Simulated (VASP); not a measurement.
# Al4B3Sb (P6/mmm) in VASP: relaxation of cell and atoms with PBE

Aim: the relaxation of cell and atoms of Al4B3Sb with PBE.

Everything below comes from runs of VASP 6.6.1. Logs are shortened: lines on timing, memory, paths and dates and some standing lists are left out, and cuts for length are marked.

## Step 1: The cell of the first run

Symmetry: P6/mmm, No. 191, hexagonal system. Conventional cell: a = 5.684 Å, b = 5.684 Å, c = 4.062 Å, α = 90.00°, β = 90.00°, γ = 120.00°. Al (site symmetry 6/mmm) has 2 Sb at 2.03 Å within 2.7 Å. Within 2.7 Å of Al (site symmetry mmm) lie 2 B at 2.03 Å. B (site symmetry mmm) has 2 Al at 2.03 Å within 2.7 Å. Sb (site symmetry 6/mmm) has 2 Al at 2.03 Å within 2.7 Å.

The cell was generated, and may not be a known phase.

## Step 2: Relaxation of cell and atoms, PBE

Input file INCAR:

```
SYSTEM = Al4B3Sb
ALGO = Normal
EDIFF = 1E-7
EDIFFG = -0.08
ENCUT = 500
GGA = PE
GGA_COMPAT = .False.
IBRION = 2
ISIF = 3
ISMEAR = 0
LASPH = .True.
LCHARG = .False.
LREAL = .False.
LWAVE = .False.
NELM = 120
NELMIN = 4
NSW = 36
PREC = Accurate
SIGMA = 0.2
```

Input file KPOINTS:

```
k-points
0
Gamma
  3 3 4
  0 0 0
```

Input file POSCAR:

```
Al4B3Sb
1.0
    5.6839421100      0.0000000000      0.0000000000
   -2.8419710600      4.9224382600      0.0000000000
    0.0000000000      0.0000000000      4.0622465900
Al B Sb
4 3 1
Direct
    0.0000000000      0.0000000000      0.5000000000
    0.5000000000      0.0000000000      0.5000000000
    0.0000000000      0.5000000000      0.5000000000
    0.5000000000      0.5000000000      0.5000000000
    0.5000000000      0.0000000000      0.0000000000
    0.0000000000      0.5000000000      0.0000000000
    0.5000000000      0.5000000000      0.0000000000
    0.0000000000      0.0000000000      0.0000000000
```

Potentials or basis: VASP PAW PBE potentials, release 64 (Al, B, Sb).

Started as:

```
cat potpaw_PBE.64/Al/POTCAR potpaw_PBE.64/B/POTCAR potpaw_PBE.64/Sb/POTCAR > POTCAR
mpirun -np 1 vasp_std > vasp.out
```

OUTCAR:

```text
SYSTEM = Al4B3Sb
   EDIFF = 1E-7
   EDIFFG = -0.08
   ENCUT = 500
   GGA = PE
   IBRION = 2
   ISIF = 3
   ISMEAR = 0
   LASPH = .True.
   LREAL = .False.
   NELM = 120
   NELMIN = 4
   NSW = 36
   PREC = Accurate

 ion  position               nearest neighbor table
   1  0.000  0.000  0.500-   8 2.03   8 2.03   4 2.84   4 2.84   2 2.84   2 2.84   3 2.84   3 2.84

   2  0.500  0.000  0.500-   5 2.03   5 2.03   3 2.84   3 2.84   1 2.84   1 2.84   4 2.84   4 2.84
                             8 3.49   8 3.49   8 3.49   8 3.49
   3  0.000  0.500  0.500-   6 2.03   6 2.03   2 2.84   2 2.84   4 2.84   4 2.84   1 2.84   1 2.84
                             8 3.49   8 3.49   8 3.49   8 3.49
   4  0.500  0.500  0.500-   7 2.03   7 2.03   1 2.84   1 2.84   3 2.84   3 2.84   2 2.84   2 2.84
                             8 3.49   8 3.49   8 3.49   8 3.49
   5  0.500  0.000  0.000-   2 2.03   2 2.03   8 2.84   8 2.84
   6  0.000  0.500  0.000-   3 2.03   3 2.03   8 2.84   8 2.84
   7  0.500  0.500  0.000-   4 2.03   4 2.03   8 2.84   8 2.84
   8  0.000  0.000  0.000-   1 2.03   1 2.03   7 2.84   7 2.84   5 2.84   5 2.84   6 2.84   6 2.84
                             4 3.49   4 3.49   4 3.49   4 3.49   2 3.49   2 3.49   2 3.49   2 3.49

  LATTYP: Found a hexagonal cell.
 ALAT       =     5.6839421100
 C/A-ratio  =     0.7146882413

  Lattice vectors:

 A1 = (   5.6839421100,   0.0000000000,   0.0000000000)
 A2 = (  -2.8419710600,   4.9224382600,   0.0000000000)
 A3 = (   0.0000000000,   0.0000000000,   4.0622465900)

Analysis of symmetry for initial positions (statically):
=====================================================================
 Subroutine PRICEL returns:
 Original cell was already a primitive cell.

 Routine SETGRP: Setting up the symmetry group for a
 hexagonal supercell.

 Subroutine GETGRP returns: Found 24 space group operations
 (whereof 24 operations were pure point group operations)
 out of a pool of 24 trial point group operations.

The static configuration has the point symmetry D_6h.

Analysis of symmetry for dynamics (positions and initial velocities):
=====================================================================
 Subroutine PRICEL returns:
 Original cell was already a primitive cell.

 Routine SETGRP: Setting up the symmetry group for a
 hexagonal supercell.

 Subroutine GETGRP returns: Found 24 space group operations
 (whereof 24 operations were pure point group operations)
 out of a pool of 24 trial point group operations.

The dynamic configuration has the point symmetry D_6h.

 Subroutine INISYM returns: Found 24 space group operations
 (whereof 24 operations are pure point group operations),
 and found     1 'primitive' translations

----------------------------------------------------------------------------------------

                                     Primitive cell

  volume of cell :     113.6570

  direct lattice vectors                    reciprocal lattice vectors
     5.683942110  0.000000000  0.000000000     0.175934234  0.101575677  0.000000000
    -2.841971060  4.922438260  0.000000000     0.000000000  0.203151355  0.000000000
     0.000000000  0.000000000  4.062246590     0.000000000  0.000000000  0.246169202

  length of vectors
     5.683942110  5.683942112  4.062246590     0.203151355  0.203151355  0.246169202

  position of ions in fractional coordinates (direct lattice)
     0.000000000  0.000000000  0.500000000
     0.500000000  0.000000000  0.500000000
     0.000000000  0.500000000  0.500000000
     0.500000000  0.500000000  0.500000000
     0.500000000  0.000000000  0.000000000
     0.000000000  0.500000000  0.000000000
     0.500000000  0.500000000  0.000000000
     0.000000000  0.000000000  0.000000000

  ion indices of the primitive-cell ions
   primitive index   ion index
                 1           1
                 2           2
                 3           3
                 4           4
                 5           5
                 6           6
                 7           7
                 8           8

----------------------------------------------------------------------------------------

 KPOINTS: k-points

Automatic generation of k-mesh.
 Grid dimensions read from file:
 generate k-points for:    3    3    4

 Generating k-lattice:

  Cartesian coordinates                     Fractional coordinates (reciprocal lattice)
     0.058644745  0.033858559  0.000000000     0.333333333 -0.000000000  0.000000000
     0.000000000  0.067717118  0.000000000     0.000000000  0.333333333  0.000000000
     0.000000000  0.000000000  0.061542300     0.000000000  0.000000000  0.250000000

  Length of vectors
     0.067717118  0.067717118  0.061542300

  Shift w.r.t. Gamma in fractional coordinates (k-lattice)
     0.000000000  0.000000000  0.000000000

 Subroutine IBZKPT returns following result:
 ===========================================

 Found      9 irreducible k-points:

 Following reciprocal coordinates:
            Coordinates               Weight
  0.000000  0.000000  0.000000      1.000000
  0.333333 -0.000000  0.000000      6.000000
  0.333333  0.333333  0.000000      2.000000
  0.000000  0.000000  0.250000      2.000000
  0.333333 -0.000000  0.250000     12.000000
  0.333333  0.333333  0.250000      4.000000
  0.000000  0.000000  0.500000      1.000000
  0.333333 -0.000000  0.500000      6.000000
  0.333333  0.333333  0.500000      2.000000
   k-points           NKPTS =      9   k-points in BZ     NKDIM =      9   number of bands    NBANDS=     18
   number of dos      NEDOS =    301   number of ions     NIONS =      8
   total plane-waves  NPLWV =  52920
   dimension x,y,z NGX =    42 NGY =   42 NGZ =   30
   dimension x,y,z NGXF=    84 NGYF=   84 NGZF=   60
   ions per type =               4   3   1
   NGX,Y,Z   is equivalent  to a cutoff of  12.28, 12.28, 12.28 a.u.
   NGXF,Y,Z  is equivalent  to a cutoff of  24.57, 24.57, 24.55 a.u.
 SYSTEM =  Al4B3Sb
   PREC   = accura    normal or accurate (medium, high low for compatibility)
   ISTART =      0    job   : 0-new  1-cont  2-samecut
   ICHARG =      2    charge: 1-file 2-atom 10-const
   ISPIN  =      1    spin polarized calculation?
   LNONCOLLINEAR =      F non collinear calculations
   LSORBIT =      F    spin-orbit coupling
   LASPH  =      T    aspherical Exc in radial PAW
   ENCUT  =  500.0 eV  36.75 Ry    6.06 a.u.  10.36 10.36  7.41*2*pi/ulx,y,z
   NELM   =    120;   NELMIN=  4; NELMDL= -5     # of ELM steps
   EDIFF  = 0.1E-06   stopping-criterion for ELM
   LREAL  =      F    real-space projection
   EDIFFG = -.8E-01   stopping-criterion for IOM
   NSW    =     36    number of steps for IOM
   IBRION =      2    ionic relax: 0-MD 1-quasi-New 2-CG
   NFREE  =      1    steps in history (QN), initial steepest desc. (CG)
   ISIF   =      3    stress and relaxation
   ISYM   =      2    0-nonsym 1-usesym 2-fastsym
   POTIM  = 0.5000    time-step for ionic-motion
   TEBEG  =    0.0;   TEEND  =   0.0 temperature during run
   PSTRESS=    0.0 pullay stress
   NELECT =      26.0000    total number of electrons
   NUPDOWN=      -1.0000    fix difference up-down
   EMIN   =  10.00;   EMAX   =-10.00  energy-range for DOS
   EFERMI =   0.00;   METHOD = LEGACY
   ISMEAR =     0;   SIGMA  =   0.20  broadening in eV -4-tet -1-fermi 0-gaus
   EFERMI_NEDOS =   21; number of points for ismear=-14 and -15
   IALGO  =     38    algorithm
   IMIX   =      4    mixing-type and parameters
     AMIX     =   0.40;   BMIX     =  1.00
     AMIX_MAG =   1.60;   BMIX_MAG =  1.00
  volume/ion in A,a.u.               =      14.21        95.87
  Fermi-wavevector in a.u.,A,eV,Ry     =   1.001230  1.892050 13.639318  1.002462
  Thomas-Fermi vector in A             =   2.133638
   LORBIT       =      0    0 simple, 1 ext, 2 COOP (PROOUT), +10 PAW based schemes
   GGA     = PE    functional components
   LHFCALC =     F    Hartree Fock is set to
   AEXX    =    0.0000 exact exchange contribution
   IVDW    =     0    specifies the selected vdW correction
   LEPSILON=     F    determine dielectric tensor
   LRPA    =     F    only Hartree local field effects (RPA)
 conjugate gradient relaxation of ions
 non-spin polarized calculation
 Gauss-broadening in eV      SIGMA  =   0.20
  energy-cutoff  :      500.00
  volume of cell :      113.66
 maximum number of plane-waves:      2925
 NGX is ok and might be reduce to    42

--------------------------------------- Ionic step        1  -------------------------------------------

 number of electron      25.9999998 magnetization

 Free energy of the ion-electron system (eV)
  ---------------------------------------------------
  ext. energy  EPLUGINS =         0.00000000
  ---------------------------------------------------
  free energy    TOTEN  =       -24.68719831 eV

  energy without entropy =      -24.52628373  energy(sigma->0) =      -24.60674102

------------------------ aborting loop because EDIFF is reached ----------------------------------------

  FORCE on cell =-STRESS in cart. coord.  units (eV):
  Direction    XX          YY          ZZ          XY          YZ          ZX
  --------------------------------------------------------------------------------------
  -------------------------------------------------------------------------------------
  Total        4.3966005      4.3966005     58.3611475     -0.0000000      0.0000000      0.0000000
  in kB       61.9771182     61.9771182    822.6937505     -0.0000001      0.0000000      0.0000000
  external PRESSURE =     315.5493290 kB  Pullay stress =       0.0000000 kB
[... 153 lines left out ...]
  energy  without entropy=      -29.6186071428  energy(sigma->0) =      -29.66793329

--------------------------------------- Ionic step        5  -------------------------------------------

 number of electron      26.0000001 magnetization

 E-fermi :   5.5511     XC(G=0):  -9.8288

 val. band max:        5.4967308648   @ k =   0.0000   0.0000   0.0000
 cond. band min:       5.6166418591   @ k =   0.3333   0.3333   0.2500
 fundamental gap:      0.1199109943
 Fermi energy:         5.5511049297

 k-point     1 :       0.0000    0.0000    0.0000
  band No.  band energies     occupation
      1      -5.8948      2.00000
      2      -1.5292      2.00000
      3       0.2230      2.00000
      4       0.2230      2.00000
      5       0.7425      2.00000
      6       0.7830      2.00000
[... 10 lines left out ...]
     17       6.4141      0.00000
     18       6.4141      0.00000
[... 289 lines left out ...]
  energy  without entropy=      -30.2543245179  energy(sigma->0) =      -30.29387719

--------------------------------------- Ionic step        8  -------------------------------------------

 number of electron      25.9999999 magnetization

 Free energy of the ion-electron system (eV)
  ---------------------------------------------------
  ext. energy  EPLUGINS =         0.00000000
  ---------------------------------------------------
  free energy    TOTEN  =       -30.33720441 eV

  energy without entropy =      -30.25856555  energy(sigma->0) =      -30.29788498

 E-fermi :   6.6105     XC(G=0): -10.2927

 val. band max:        6.5133007538   @ k =   0.3333  -0.0000   0.0000
 cond. band min:       6.6276144769   @ k =   0.3333  -0.0000   0.2500
 fundamental gap:      0.1143137231
 Fermi energy:         6.6105143096

 k-point     1 :       0.0000    0.0000    0.0000
  band No.  band energies     occupation
      1      -5.4133      2.00000
      2      -0.3337      2.00000
      3       0.9857      2.00000
      4       1.3064      2.00000
      5       1.4696      2.00000
      6       1.4696      2.00000
[... 10 lines left out ...]
     17       7.4278      0.00000
     18       7.4278      0.00000
[... 201 lines left out ...]
  FREE ENERGIE OF THE ION-ELECTRON SYSTEM (eV)
  ---------------------------------------------------
  free  energy   TOTEN  =       -30.3372044086 eV

  energy  without entropy=      -30.2585655487  energy(sigma->0) =      -30.29788498

 reached required accuracy - stopping structural energy minimisation
```

Run time: 2.4 min. Hardware: 1 thread of Intel Xeon (Emerald Rapids), shared host; peak memory 0.24 GiB.

What came out:

```yaml
Free_energy: -30.3372 eV
Relaxed_volume: 15.52 Å³/atom
Relaxed_cell: a = 5.357 Å, b = 5.357 Å, c = 4.995 Å, α = 90.00°, β = 90.00°, γ = 120.00°
Space_group_after_relaxing_to_0.1_Å: P6/mmm (No. 191)
Energy_gained_by_relaxing: 706.3 meV/atom
Ionic_steps: 8
Pressure_after_relaxing: 0.1 GPa
Band_gap_on_the_k_mesh: zero (bands 13 and 14 overlap by 3.95 eV)
```

Stress tensor (GPa, compression positive):
```
 0.49  0.00  0.00
 0.00  0.49  0.00
 0.00  0.00 -0.64
```

Step by step:
```csv
step,energy change (eV),largest force (eV/Å),pressure (GPa),volume (Å³)
1,0.0000,0.0000,31.55,113.66
2,-3.7433,0.0000,-12.29,161.91
3,-4.9973,0.0000,-5.87,140.85
4,-5.0301,0.0000,-5.57,140.29
5,-5.0309,0.0000,-5.20,139.72
6,-5.5293,0.0000,-2.99,130.73
7,-5.6462,0.0000,-0.80,125.76
8,-5.6500,0.0000,0.11,124.17
```

Final structure:
```xyz
8
Lattice="5.3573 0.0000 0.0000 -2.6787 4.6396 0.0000 0.0000 0.0000 4.9955" Properties=species:S:1:pos:R:3 pbc="T T T"
Al    5.3573    0.0000    2.4977
Al    2.6787    0.0000    2.4977
Al    4.0180    2.3198    2.4977
Al    1.3393    2.3198    2.4977
B     2.6787    0.0000    0.0000
B     4.0180    2.3198    0.0000
B     1.3393    2.3198    0.0000
Sb    5.3573    0.0000    0.0000
```

Levels at points of the mesh, in eV from the Fermi level:
```tsv
k point	band 11	band 12	band 13	band 14	band 15	band 16
(0.00, 0.00, 0.00)	-0.94	-0.91	-0.36	-0.15	-0.15	0.77
(0.00, 0.00, 0.50)	-2.83	-2.66	-2.66	-2.56	0.25	2.02
```

Caveat: the k points lie up to 0.45 Å⁻¹ apart in the final cell, too coarse for converged energies and pressures of a metal; a cell axis changed by over 15 % at a fixed basis, so the end point is rough; spin-orbit coupling is left out, which moves the levels of the heavy elements.

The gap in the log of VASP goes by the Fermi energy; the results here count the filled bands.